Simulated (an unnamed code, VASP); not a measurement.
KSi3 in VASP and in the unnamed code

```
CELL_PARAMETERS angstrom
-1.79267 1.79267 4.43628
1.79267 -1.79267 4.43628
1.79267 1.79267 -4.43628
ATOMIC_POSITIONS crystal
K 0.00000 0.00000 0.00000
Si 0.37990 0.37990 0.00000
Si 0.75000 0.25000 0.50000
Si 0.62010 0.62010 0.00000
```

Alike in both runs: task relaxation of cell and atoms; functional PBE; k mesh 6 × 6 × 6; occupations gaussian, width 0.1 eV; no spin polarisation.

```csv
,VASP,unnamed code
version,VASP 6.6.1,unnamed code
potentials or method,"VASP PAW PBE potentials, release 64 (K_sv, Si), cutoff 600 eV","scalar-relativistic, plane waves, PAW"
valence electrons in the cell,21,21
```

```tsv
	VASP	unnamed code	unnamed code less VASP
gap on the k mesh at the Fermi level, each at its own relaxed structure (eV)	none	none	-
relaxed volume (Å³/atom)	22.31	22.28	-0.023
relaxed length of the cell vector where the two differ most in proportion (Å)	5.862	5.855	-0.0066
```

A gap of «none» marks a metal or a gap that the smearing closes.

The k mesh is coarse, so the values compare programs but aren't converged. Noted on VASP's run: the volume moved by over 15 %.

Cost of the runs:

- unnamed code: 37 s of wall time on 1 thread of an Arm Neoverse V1, started by `dft run input.yaml --threads 1 --pin off --max-ram 2560MiB --backend cpu --events-out ev --progress --plain --runs-dir out`.

Each time is that of a single run on a host shared with other jobs, which can slow it. The unnamed code's time covers its whole relaxation, of 9 steps. The unnamed code was a development build.
